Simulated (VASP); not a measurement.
MnBr2: single point with LDA+U

Crystal: MnBr2.

```
CELL_PARAMETERS angstrom
3.82589 0.00000 0.00000
-1.91295 3.31332 6.17095
0.00000 0.00000 12.34191
ATOMIC_POSITIONS crystal
Mn 0.00000 0.00000 0.00000
Mn 0.00000 0.00000 0.50000
Br 0.33333 0.66667 0.78838
Br 0.66667 0.33333 0.21162
Br 0.33333 0.66667 0.28838
Br 0.66667 0.33333 0.71162
```

| Property | Result |
| --- | --- |
| Program | VASP 6.6.1 |
| Task | single point |
| Functional | LDA |
| Potentials or basis | VASP PAW LDA potentials, release 64 (Mn_pv, Br) |
| Cutoff | 520 eV |
| k mesh | 4 × 4 × 4 |
| Occupations | gaussian, width 0.05 eV |
| Spin | collinear spin, antiferromagnetic start |
| Starting moments | [5.0, -5.0, 0.0, 0.0, 0.0, 0.0] μB |
| Hubbard terms | Mn d U = 4.9 eV |
| Dipole correction | no |
| Further INCAR settings | ALGO = Normal; EDIFF = 1e-07; NBANDS = 40 |

- Pressure: -0.8 GPa
- Largest force: 0.046 eV/Å
- Band gap on the k mesh: 3.47 eV
- Net moment: 0.00 μB per cell
- Site moments: Mn +4.58, -4.58; Br -0.02, +0.02 (each value once) μB
- Valence electrons inside the program's atomic spheres: Mn 11.29; Br 4.88

Forces in eV/Å, atoms in the order of the input:
```
Mn   0.000  0.000  0.000
Mn   0.000  0.000  0.000
Br   0.000  0.009 -0.045
Br   0.000 -0.009  0.045
Br   0.000  0.009 -0.045
Br   0.000 -0.009  0.045
```

Stress tensor (GPa, compression positive):
```
-0.84  0.00  0.00
 0.00 -0.94  0.06
 0.00  0.06 -0.65
```

Levels at points of the mesh, in eV from the valence-band top:
Spin up:
```tsv
k point	band 25	band 26	band 27	band 28	band 29	band 30
(0.00, 0.00, 0.00)	-0.46	-0.26	-0.18	3.47	3.58	4.33
(0.50, 0.00, 0.00)	-1.39	-0.49	-0.18	3.57	3.92	4.50
(0.00, 0.50, 0.00)	-0.79	-0.15	-0.07	3.49	3.97	4.32
(0.00, 0.00, 0.50)	-1.09	-0.23	0.00	3.51	4.33	4.34
(0.00, 0.50, 0.50)	-0.97	-0.76	-0.15	3.58	4.32	4.38
(0.50, 0.00, 0.50)	-1.30	-0.79	-0.21	4.03	4.11	4.46
```
Spin down:
```
           k point  band 23  band 24  band 25  band 26  band 27  band 28  band 29  band 30  band 31  band 32
(0.00, 0.00, 0.00)    -0.68    -0.68    -0.46    -0.26    -0.18     3.47     3.58     4.33     4.35     4.73
(0.50, 0.00, 0.00)    -1.54    -1.49    -1.39    -0.49    -0.18     3.57     3.92     4.50     4.80     4.95
(0.00, 0.50, 0.00)    -1.26    -0.79    -0.79    -0.15    -0.07     3.49     3.97     4.32     4.84     4.86
(0.00, 0.00, 0.50)    -1.24    -1.22    -1.09    -0.23     0.00     3.51     4.33     4.34     4.74     4.85
(0.00, 0.50, 0.50)    -1.12    -1.11    -0.97    -0.76    -0.15     3.58     4.32     4.38     4.50     4.72
(0.50, 0.00, 0.50)    -1.90    -1.74    -1.30    -0.79    -0.21     4.03     4.11     4.46     4.79     5.01
```

Eigenvalues of the final occupation matrices:
```
    site  spin  trace               eigenvalues
site 1 d     1   4.73  0.94 0.94 0.94 0.96 0.96
site 1 d     2   0.19  0.01 0.01 0.01 0.08 0.08
site 2 d     1   0.19  0.01 0.01 0.01 0.08 0.08
site 2 d     2   4.73  0.94 0.94 0.94 0.96 0.96
```

It took 12 min on 1 thread of AMD EPYC 7R13, with other jobs on the host, peak memory 0.41 GiB.

Caveat: the k points lie up to 0.43 Å⁻¹ apart. A k mesh can miss the band edges.
